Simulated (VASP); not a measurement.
LiSi16 (a cell with a defect): single point with PBE

System: LiSi16 (a cell with a defect).

```
Si Li
1.0
     0.00000    5.43000    5.43000
     5.43000    0.00000    5.43000
     5.43000    5.43000    0.00000
Si Li
16 1
Cartesian
  -0.0743 0.0904 -0.0277
  1.3791 1.4251 1.3559
  2.7753 2.6700 -0.0417
  4.0194 4.0676 1.3560
  2.7636 0.0910 2.8093
  3.9735 1.4735 4.1918
  5.3557 2.6840 2.8087
  6.8091 4.0676 4.1435
  -0.0076 2.7316 2.7210
  1.3014 4.1242 4.0873
  2.6933 5.4340 2.7223
  4.1096 6.7463 4.0346
  2.6181 2.8055 5.5238
  4.0556 4.1234 6.8417
  5.4224 5.4327 5.4499
  6.7314 6.7989 6.8425
  6.4696 4.4063 1.6946
```

```json
{
 "Program": "VASP 6.6.1",
 "Task": "single point",
 "Functional": "PBE",
 "Potentials or basis": "VASP PAW PBE potentials, release 64 (Si, Li_sv)",
 "Cutoff": "520 eV",
 "k mesh": "2 × 2 × 2",
 "Occupations": "gaussian, width 0.05 eV",
 "Spin": "collinear spin, zero start",
 "Starting moments": "[0.0, 0.0, 0.0, 0.0, 0.0, 0.0, 0.0, 0.0, 0.0, 0.0, 0.0, 0.0, 0.0, 0.0, 0.0, 0.0, 0.0] μB"
}
```

The largest force is 0.637 eV/Å. The net moment is 0.00 μB per cell and the valence electrons inside the program's atomic spheres are Si 1.71, 1.69, 1.70 (each value once); Li 2.13.

Forces in eV/Å, atoms in the order of the input:
```
Si  -0.045  0.031  0.019
Si  -0.043 -0.009  0.034
Si  -0.045  0.037  0.037
Si   0.009  0.030  0.030
Si  -0.042  0.024  0.024
Si  -0.014  0.010  0.010
Si  -0.045  0.019  0.031
Si  -0.043  0.034 -0.009
Si  -0.017  0.009  0.032
Si  -0.020  0.024  0.021
Si   0.001  0.029  0.029
Si  -0.028  0.039  0.039
Si   0.003  0.007  0.007
Si  -0.008  0.028  0.028
Si  -0.017  0.032  0.009
Si  -0.020  0.021  0.024
Li   0.374 -0.365 -0.365
```

Levels at points of the mesh, in eV from the Fermi level:
Spin up:
```tsv
k point	band 29	band 30	band 31	band 32	band 33	band 34	band 35	band 36	band 37	band 38
(0.00, 0.00, 0.00)	-1.84	-1.75	-0.72	-0.68	-0.67	-0.24	-0.08	-0.08	0.00	0.00
(0.50, 0.00, 0.00)	-2.72	-1.47	-1.47	-1.42	-1.41	0.58	0.59	0.59	0.95	0.95
(0.00, 0.50, 0.00)	-2.81	-1.51	-1.50	-1.45	-1.41	0.46	0.59	0.74	0.79	0.86
(0.50, 0.50, 0.50)	-2.81	-1.51	-1.50	-1.45	-1.41	0.45	0.60	0.77	0.79	0.84
(0.50, 0.50, 0.00)	-2.56	-2.08	-2.07	-2.00	-1.95	0.32	0.41	1.48	1.58	1.67
(0.00, 0.50, 0.50)	-2.56	-2.08	-2.07	-2.00	-1.95	0.32	0.41	1.48	1.58	1.67
```
Spin down:
```
           k point  band 29  band 30  band 31  band 32  band 33  band 34  band 35  band 36  band 37  band 38
(0.00, 0.00, 0.00)    -1.84    -1.75    -0.72    -0.68    -0.67    -0.24    -0.08    -0.08     0.00     0.00
(0.50, 0.00, 0.00)    -2.72    -1.47    -1.47    -1.42    -1.41     0.58     0.59     0.59     0.95     0.95
(0.00, 0.50, 0.00)    -2.81    -1.51    -1.50    -1.45    -1.41     0.46     0.59     0.74     0.79     0.86
(0.50, 0.50, 0.50)    -2.81    -1.51    -1.50    -1.45    -1.41     0.45     0.60     0.77     0.79     0.84
(0.50, 0.50, 0.00)    -2.56    -2.08    -2.07    -2.00    -1.95     0.32     0.41     1.48     1.58     1.67
(0.00, 0.50, 0.50)    -2.56    -2.08    -2.07    -2.00    -1.95     0.32     0.41     1.48     1.58     1.67
```

Run time: 6.9 min on 1 thread of Intel(R) Xeon(R) Platinum 8259CL CPU @ 2.50GHz (Skylake/Cascade Lake), with other jobs on the host, peak memory 0.68 GiB.

Caveat: the k points lie up to 0.50 Å⁻¹ apart; no moment was typed at the start, so none could form.
